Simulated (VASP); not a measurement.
A run of VASP 6.6.1 is set up as follows.

INCAR

```
PREC = Accurate
ENCUT = 520
EDIFF = 1E-8
ISMEAR = -1
SIGMA = 0.15
LREAL = F
LASPH = T
NELM = 60
ALGO = Normal
ISIF = 2
LWAVE = F
LCHARG = F
GGA = PE
LEFG = T
NBANDS = 26
```

The input KPOINTS:

```
regular mesh
0
Gamma
  18 18 18
```

The input POSCAR:

```
NbP
1.0
   -1.6732248416      1.6732248416      5.7198013274
    1.6732248416     -1.6732248416      5.7198013274
    1.6732248416      1.6732248416     -5.7198013274
Nb P
2 2
Direct
    0.7499829741      0.7499829741      0.0000000000
    0.4999829741      0.9999829741      0.5000000000
    0.3326456009      0.3326456009      0.0000000000
    0.0826456009      0.5826456009      0.5000000000
```

Potentials or basis: VASP PAW PBE potentials, release 64 (Nb_sv, P).

The run is started by

```bash
$ cat potpaw_PBE.64/Nb_sv/POTCAR potpaw_PBE.64/P/POTCAR > POTCAR
$ mpirun -np 1 vasp_std > vasp.out
```

Task: What does it give for the pressure?

Result: -0.4 GPa.

Task: What does it give for the band gap on the k mesh?

Result: Zero (bands 18 and 19 overlap by 0.15 eV).

Electric field gradients, principal values (V/Å²):
```
atom   least  middle  greatest (by size)
1 Nb   5.219   9.674             -14.893
2 Nb   5.219   9.674             -14.893
 3 P  -2.612  -9.656              12.268
 4 P  -2.612  -9.656              12.268
```

Caveat: without QUAD_EFG the Cq values of the log hold for a quadrupole moment of 1 mb, not for the nuclei.

The VASP run behind this (4 atoms in its input) took 25 min on one MPI rank of AMD EPYC 9R45 (Zen 5). The host was shared with other jobs, which can slow a run.
